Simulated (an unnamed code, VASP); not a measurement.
# GdB in VASP and in the unnamed code

File INCAR:

```
ALGO = Normal ; EDIFF = 1E-6
ENCUT = 520 ; GGA = PE
ISIF = 2 ; ISMEAR = 0
ISPIN = 2 ; LASPH = True
LCHARG = False ; LDAU = True
LDAUJ = 0 0 ; LDAUL = 3 -1
LDAUPRINT = 1 ; LDAUTYPE = 2
LDAUU = 6 0 ; LMAXMIX = 6
LORBIT = 11 ; LREAL = False
LWAVE = False ; MAGMOM = 7.88 0.47
NBANDS = 22 ; NELM = 150
PREC = Accurate ; SIGMA = 0.05
```

Contents of KPOINTS:

```
k-points
0
Gamma
  10 10 10
```

File POSCAR:

```
GdB
1.0
    0.0000000000      2.6594157075      2.6594157075
    2.6594157075      0.0000000000      2.6594157075
    2.6594157075      2.6594157075      0.0000000000
Gd B
1 1
Direct
    0.5000000000      0.5000000000      0.5000000000
    0.0000000000      0.0000000000      0.0000000000
```

Input for the unnamed code:

```yaml
crystal:
  lattice:
    - [0.0, 2.6594157075, 2.6594157075]
    - [2.6594157075, 0.0, 2.6594157075]
    - [2.6594157075, 2.6594157075, 0.0]
  atoms:
    - { symbol: Gd, position: [0.5, 0.5, 0.5], spin: 7.87 }
    - { symbol: B, position: [0.0, 0.0, 0.0] }
basis:
  ecutwfc: 420
  ecutrho_ratio: 4
kpoints:
  mp_grid: { grid: [10, 10, 10] }
hamiltonian:
  xc: pbe
  hubbard:
    sites:
      - { species: Gd, l: f, u_eff: 6.0, starting_ns: start.occupation_matrices }
    ns_hold: { iters: 6 }
scf:
  occupations: { method: gaussian, width: 0.05 }
  lower_state_search: "off"
output:
  forces: true
  stress: true
  eigenvalues: true
  populations: true
  hubbard: { sites: [{ species: Gd, l: f }] }
magnetization:
  spin_polarized: true
```

Alike in both runs: task single point; functional PBE; k mesh 10 × 10 × 10; occupations gaussian, width 0.05 eV; collinear spin; Hubbard terms Gd f U = 6.0 eV.

|  | VASP | unnamed code |
| --- | --- | --- |
| version | VASP 6.6.1 | unnamed code |
| potentials or method | VASP PAW PBE potentials, release 64 (Gd, B) | scalar-relativistic, plane waves, PAW |
| plane-wave cutoff (eV) | 520 | 420 |
| valence electrons in the cell | 21 | 21 |

|  | VASP | unnamed code | unnamed code less VASP |
| --- | --- | --- | --- |
| gap on the k mesh at the Fermi level (eV) | none | none | - |
| pressure (GPa) | 4.4 | 4.1 | -0.29 |
| net moment per atom (μB) | 4.12 | 4.12 | -0.002 |
| size of the moment on the site where the two differ most (μB) | 0.26 | 0.43 | +0.172 |

Site moments also hang on the region over which each program counts them. The programs project onto different local orbitals, so the same U acts differently, and such runs can settle in different states. A gap of «none» marks a metal or a gap that the smearing closes. The unnamed code's warnings: filled band counts differ across k points.

Spin-orbit coupling is off throughout.

Run times:

|  | VASP | unnamed code |
| --- | --- | --- |
| wall time | not given | 4.2 s |
| run on | 1 core | 2 threads |
| processor | AMD EPYC 9R45 (Zen 5) | Arm Neoverse V2 |
| launch command | `mpirun -np 1 vasp_std > vasp.out` | `dft run input.yaml --threads 2 --pin off --max-ram 2662MiB --backend cpu --events-out ev --progress --plain --runs-dir out` |

Each time is that of a single run on a shared host, so it is rough. A run may also have computed things that aren't shown. The unnamed code was a development build. These times show the scale of the cost.
